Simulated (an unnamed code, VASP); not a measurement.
BiAu: VASP beside the unnamed code

The input INCAR:

```
  PREC = Accurate
  ENCUT = 600
  EDIFF = 1E-6
  ISMEAR = -1
  SIGMA = 0.05
  LREAL = False
  LASPH = True
  NELM = 60
  ALGO = Normal
  ISIF = 3
  LWAVE = False
  LCHARG = False
  GGA = PE
  IBRION = 2
  NSW = 100
  EDIFFG = -0.005
```

KPOINTS

```
Automatic mesh
0
Gamma
  11 11 11
```

POSCAR

```
BiAu
1.0
    0.0000000000      3.2195088072      3.2195088072
    3.2195088072      0.0000000000      3.2195088072
    3.2195088072      3.2195088072      0.0000000000
Au Bi
1 1
Direct
    0.0000000000      0.0000000000      0.0000000000
    0.2500000000      0.2500000000      0.2500000000
```

Input for the unnamed code:

```yaml
crystal:
  lattice:
    - [0.0, 3.2195088072, 3.2195088072]
    - [3.2195088072, 0.0, 3.2195088072]
    - [3.2195088072, 3.2195088072, 0.0]
  atoms:
    - { symbol: Au, position: [0.0, 0.0, 0.0] }
    - { symbol: Bi, position: [0.25, 0.25, 0.25] }
kpoints:
  mp_grid: { grid: [11, 11, 11] }
scf:
  occupations: { method: fermi_dirac, width: 0.05 }
hamiltonian:
  xc: pbe
  pseudopotentials: { kind: paw }
output:
  forces: true
  stress: true
relax:
  f_tol: 0.005
  max_steps: 80
  cell: {}
```

Alike in both runs: task relaxation of cell and atoms; functional PBE; k mesh 11 × 11 × 11; occupations fermi-dirac, width 0.05 eV; no spin polarisation.

|  | VASP | unnamed code |
| --- | --- | --- |
| version | VASP 6.6.1 | unnamed code |
| potentials or method | VASP PAW PBE potentials, release 64 (Au, Bi_d) | PAW with the unnamed code's default frozen-core files, scalar-relativistic |
| plane-wave cutoff (eV) | 600 | 420 |
| valence electrons in the cell | 26 | 34 |

```csv
,VASP,unnamed code,unnamed code less VASP
relaxed volume (Å³/atom),33.61,33.65,+0.039
relaxed length of the cell vector where the two differ most in proportion (Å),4.564,4.566,+0.0018
```

VASP's potentials hold 26 valence electrons a cell and the unnamed code's 34, so a difference there can come from the potentials and not from the codes.

Neither program's run includes spin-orbit coupling.
